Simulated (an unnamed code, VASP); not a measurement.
Ru in VASP and in the unnamed code

```
CELL_PARAMETERS angstrom
5.39519 0.00000 0.00000
-2.69759 4.67237 0.00000
0.00000 0.00000 24.39873
ATOMIC_POSITIONS crystal
Ru 0.33333 0.16667 0.32789
Ru 0.33333 0.66667 0.32789
Ru 0.83333 0.16667 0.32789
Ru 0.83333 0.66667 0.32789
Ru 0.16667 0.33333 0.41530
Ru 0.16667 0.83333 0.41530
Ru 0.66667 0.33333 0.41530
Ru 0.66667 0.83333 0.41530
Ru 0.33297 0.16652 0.50347
Ru 0.33328 0.66664 0.50319
Ru 0.83352 0.16630 0.50323
Ru 0.83348 0.66723 0.50322
Ru 0.16739 0.33438 0.58787
Ru 0.16733 0.83305 0.58787
Ru 0.66705 0.33355 0.58822
Ru 0.66490 0.83246 0.58795
```

Alike in both runs: task single point; functional PBE; dispersion D3(BJ); k mesh 4 × 4 × 1; occupations gaussian, width 0.1 eV; no spin polarisation.

|  | VASP | unnamed code |
| --- | --- | --- |
| version | VASP 6.6.1 | unnamed code |
| potentials or method | VASP PAW PBE potentials, release 64 (Ru_pv) | scalar-relativistic, plane waves, PAW |
| plane-wave cutoff (eV) | 520 | 420 |
| valence electrons in the cell | 224 | 256 |

|  | VASP | unnamed code | unnamed code less VASP |
| --- | --- | --- | --- |
| gap on the k mesh at the Fermi level (eV) | none | none | - |
| rms of the force components (eV/Å) | 0.250 | 0.250 | +0.0005 |

Atom by atom the forces differ by 0.004 eV/Å (rms over components). A gap of «none» marks a metal or a gap that the smearing closes. VASP's potentials hold 224 valence electrons a cell and the unnamed code's 256, so a difference there can come from the potentials and not from the codes.

Time and hardware:

|  | VASP | unnamed code |
| --- | --- | --- |
| wall time | not given | 29 s |
| run on | 2 cores (one MPI rank each) | 4 threads |
| processor | AMD EPYC 9R45 (Zen 5) | Arm Neoverse V1 |
| launch command | `mpirun -np 2 vasp_std > vasp.out` | `dft run input.yaml --threads 4 --pin off --max-ram 10240MiB --backend cpu --events-out ev --progress --plain --runs-dir out` |

Each time is that of a single run on a host shared with other jobs, which can slow it. A run may also have computed things that aren't shown. The unnamed code was a development build. These times show the scale of the cost.
